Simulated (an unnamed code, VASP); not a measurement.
# Two plane-wave programs on SiNi2

File INCAR:

```
SYSTEM = SiNi2
PREC     = Accurate       ! precision mode
ENCUT    = 600            ! plane-wave cutoff, eV
EDIFF    = 1E-7           ! SCF threshold, eV
ISMEAR   = -1             ! smearing method
SIGMA    = 0.05           ! smearing width, eV
LREAL    = .False.        ! projectors in reciprocal space
LASPH    = .True.         ! aspherical terms in the spheres
NELM     = 150            ! most SCF steps
ALGO     = Normal         ! electronic algorithm
ISIF     = 3              ! what is computed and relaxed
LWAVE    = .False.        ! write WAVECAR
LCHARG   = .False.        ! write CHGCAR
ISPIN    = 2              ! spin polarisation
MAGMOM   = 1 1 1 1 1 1 1 1 0 0 0 0 ! initial moments
LORBIT   = 11             ! projections on sites
LMAXMIX  = 4              ! l up to which the mixer works
GGA      = RP             ! functional
IVDW     = 13             ! dispersion correction
IBRION   = 2              ! ionic algorithm
NSW      = 60             ! ionic steps
EDIFFG   = -0.01          ! ionic threshold
KPAR     = 4
```

The input KPOINTS:

```
Automatic mesh
0
Gamma
  6 7 4
  0 0 0
```

The input POSCAR:

```
SiNi2
1.0
    4.9900000000      0.0000000000      0.0000000000
    0.0000000000      3.7200000000      0.0000000000
    0.0000000000      0.0000000000      7.0300000000
Ni Si
8 4
Direct
    0.3250000000      0.7500000000      0.9370000000
    0.6750000000      0.2500000000      0.0630000000
    0.1750000000      0.2500000000      0.4370000000
    0.8250000000      0.7500000000      0.5630000000
    0.4580000000      0.7500000000      0.2970000000
    0.5420000000      0.2500000000      0.7030000000
    0.0420000000      0.2500000000      0.7970000000
    0.9580000000      0.7500000000      0.2030000000
    0.7860000000      0.7500000000      0.8860000000
    0.2140000000      0.2500000000      0.1140000000
    0.7140000000      0.2500000000      0.3860000000
    0.2860000000      0.7500000000      0.6140000000
```

Contents of input.yaml:

```yaml
crystal:
  lattice:
    - [4.99, 0.0, 0.0]
    - [0.0, 3.72, 0.0]
    - [0.0, 0.0, 7.03]
  atoms:
    - { symbol: Ni, position: [0.325, 0.75, 0.937], spin: 1.0 }
    - { symbol: Ni, position: [0.675, 0.25, 0.063], spin: 1.0 }
    - { symbol: Ni, position: [0.175, 0.25, 0.437], spin: 1.0 }
    - { symbol: Ni, position: [0.825, 0.75, 0.563], spin: 1.0 }
    - { symbol: Ni, position: [0.458, 0.75, 0.297], spin: 1.0 }
    - { symbol: Ni, position: [0.542, 0.25, 0.703], spin: 1.0 }
    - { symbol: Ni, position: [0.042, 0.25, 0.797], spin: 1.0 }
    - { symbol: Ni, position: [0.958, 0.75, 0.203], spin: 1.0 }
    - { symbol: Si, position: [0.786, 0.75, 0.886] }
    - { symbol: Si, position: [0.214, 0.25, 0.114] }
    - { symbol: Si, position: [0.714, 0.25, 0.386] }
    - { symbol: Si, position: [0.286, 0.75, 0.614] }
hamiltonian:
  xc: rpbe
  pseudopotentials: { kind: paw }
  dispersion: d4
magnetization:
  spin_polarized: true
kpoints:
  mp_grid: { grid: [6, 7, 4] }
scf:
  occupations: { method: fermi_dirac, width: 0.05 }
output:
  forces: true
  stress: true
  eigenvalues: true
relax:
  f_tol: 0.01
  max_steps: 40
  cell: { stress_tol: 0.05 }
```

Alike in both runs: task relaxation of cell and atoms; functional RPBE; dispersion D4; k mesh 6 × 7 × 4; occupations fermi-dirac, width 0.05 eV; collinear spin.

```csv
,VASP,unnamed code
version,VASP 6.6.1,unnamed code
potentials or method,"VASP PAW PBE potentials, release 64 (Ni, Si)",unnamed-code PAW
plane-wave cutoff (eV),600,420
valence electrons in the cell,96,160
```

VASP gave:

```
gap on the k mesh at the Fermi level, each at its own relaxed structure (eV)  : none
net moment per atom (μB)                                                      : 0.00
relaxed volume (Å³/atom)                                                      : 10.51
relaxed length of the cell vector where the two differ most in proportion (Å) : 4.880
```

Task: Estimate the unnamed code's values.

Result: gap on the k mesh at the Fermi level, each at its own relaxed structure (eV): none; net moment per atom (μB): 0.00; relaxed volume (Å³/atom): 10.52; relaxed length of the cell vector where the two differ most in proportion (Å): 4.885.

VASP's potentials were made for PBE, not for RPBE. A gap of «none» marks a metal or a gap that the smearing closes. VASP's potentials hold 96 valence electrons a cell and the unnamed code's 160, so a difference there can come from the potentials and not from the codes.

Noted on the unnamed code's run: the plane-wave basis is chosen anew once the cell has moved, so the energies of steps on either side of that aren't comparable.

Time and hardware:

- unnamed code: 208 s of wall time on 4 threads of an Arm Neoverse V2, started by `dft run input.yaml --threads 4 --pin off --max-ram 11264MiB --backend cpu --events-out ev --progress --plain --runs-dir out`.

Each run was timed once on a host shared with other jobs, which can slow it. The unnamed code's time covers its whole relaxation, of 6 steps. The unnamed code was a development build. These times show the scale of the cost.
